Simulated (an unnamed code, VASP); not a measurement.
# InSe in VASP and in the unnamed code

```
In Se
1.0
     5.74189   -2.06238   -0.13064
     5.74189    2.06238   -0.13064
    -1.66235    0.00000    5.46037
In Se
2 2
Direct
  0.90192 0.88161 0.07316
  0.09808 0.11839 0.92684
  0.69250 0.65337 0.69191
  0.30750 0.34663 0.30809
```

Change from the starting cell: mode 4 frozen in at +0.108 Å and mode 10 at -0.081 Å (largest displacements).

Alike in both runs: task single point; functional PBE; k mesh 8 × 8 × 6; occupations gaussian, width 0.05 eV; no spin polarisation.

```csv
,VASP,unnamed code
version,VASP 6.6.1,unnamed code
potentials or method,"VASP PAW PBE potentials, release 64 (In_d, Se)","scalar-relativistic, plane waves, PAW"
plane-wave cutoff (eV),520,420
valence electrons in the cell,38,58
```

VASP gave:

```
gap on the k mesh at the Fermi level (eV)                     : 0.94
least direct gap on the mesh (eV)                             : 1.09
pressure (GPa)                                                : -0.1
traceless stress, the component that is largest in VASP (GPa) : -2.00
rms of the force components (eV/Å)                            : 0.341
```

Task: What did the unnamed code give for the same quantities?

Result: gap on the k mesh at the Fermi level (eV): 0.95; least direct gap on the mesh (eV): 1.09; pressure (GPa): -0.1; traceless stress, the component that is largest in VASP (GPa): -1.99; rms of the force components (eV/Å): 0.339.

Atom by atom the forces differ by 0.007 eV/Å (rms over components). VASP's potentials hold 38 valence electrons a cell and the unnamed code's 58, so a difference there can come from the potentials and not from the codes.

Time and hardware:

- unnamed code: 48 s of wall time on 2 threads of an Arm Neoverse N1, started by `dft run input.yaml --threads 2 --pin off --max-ram 4096MiB --backend cpu --events-out ev --progress --plain --runs-dir out`.

Each run was timed once on a shared host, so it is rough. A run may also have computed things that aren't shown. The unnamed code was a development build.
